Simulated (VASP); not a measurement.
Here is a VASP 6.6.1 calculation.

File INCAR:

```
  PREC = Accurate
  ENCUT = 520
  EDIFF = 1E-6
  ISMEAR = 0
  SIGMA = 0.05
  LREAL = F
  LASPH = T
  NELM = 120
  ALGO = Normal
  ISIF = 2
  LWAVE = F
  LCHARG = F
  GGA = PE
  NELECT = 104.0
  NBANDS = 64
  GGA_COMPAT = F
```

KPOINTS

```
regular mesh
0
Gamma
  4 4 4
```

File POSCAR:

```
Mg3Zn4O8
1.0
   -1.6493974308      2.8568401521     -5.2034203606
   -1.6493974308      2.8568401521      5.2034203606
    6.5975897232     -0.0000000001      0.0000000000
Mg Zn O
3 4 8
Direct
    0.0983793150     -0.4267242077      0.1716551074
    0.0861906670      0.5804487745      0.6645933596
    0.5841445851      0.0784026926      0.6645933596
    0.1550453977      0.1681903507      0.3288065278
    0.6606161770      0.6737611301      0.3288065278
    0.1705002179      0.1650614463      0.8355616642
    0.6629150286      0.6780601556      0.8409751842
    0.8995686276      0.7661964058      0.1657650334
    0.3666343259      0.2983302332      0.1649645590
    0.8955368976      0.7739824652      0.6683930241
    0.3944105588      0.2728561265      0.6683930241
    0.9908219410      0.3741300304      0.3456699223
    0.4715398919      0.8548479813      0.3456699223
    0.9696976890      0.3601110787      0.8298087677
    0.4650799764      0.8445973734      0.8096773498
```

Potentials or basis: VASP PAW PBE potentials, release 64 (Mg, Zn, O).

Run with:

```bash
$ cat potpaw_PBE.64/Mg/POTCAR potpaw_PBE.64/Zn/POTCAR potpaw_PBE.64/O/POTCAR > POTCAR
$ mpirun -np 1 vasp_std > vasp.out
```

Task: What does it give for the largest force?

Result: 0.106 eV/Å.

Forces on the atoms (eV/Å):
```
Mg   0.001  0.001  0.000
Mg  -0.005 -0.002  0.009
Mg  -0.004 -0.003  0.009
Zn   0.014 -0.009 -0.044
Zn  -0.001  0.016 -0.044
Zn  -0.022 -0.013  0.001
Zn   0.001  0.000 -0.034
O    0.003  0.002 -0.079
O    0.023  0.013 -0.047
O   -0.004 -0.020 -0.064
O   -0.019  0.007 -0.064
O    0.014  0.011  0.096
O    0.016  0.007  0.096
O   -0.001 -0.001  0.060
O   -0.013 -0.008  0.105
```

Caveat: the cell carries a net charge on a neutralising background, which shifts energy and pressure; the cell differs from its parent crystal (atoms taken out, then relaxed in part).

The PBE single point behind this (15 atoms in its input) needed 12 min on one MPI rank of virtual AMD Turin. The host was shared, so the time is rough.
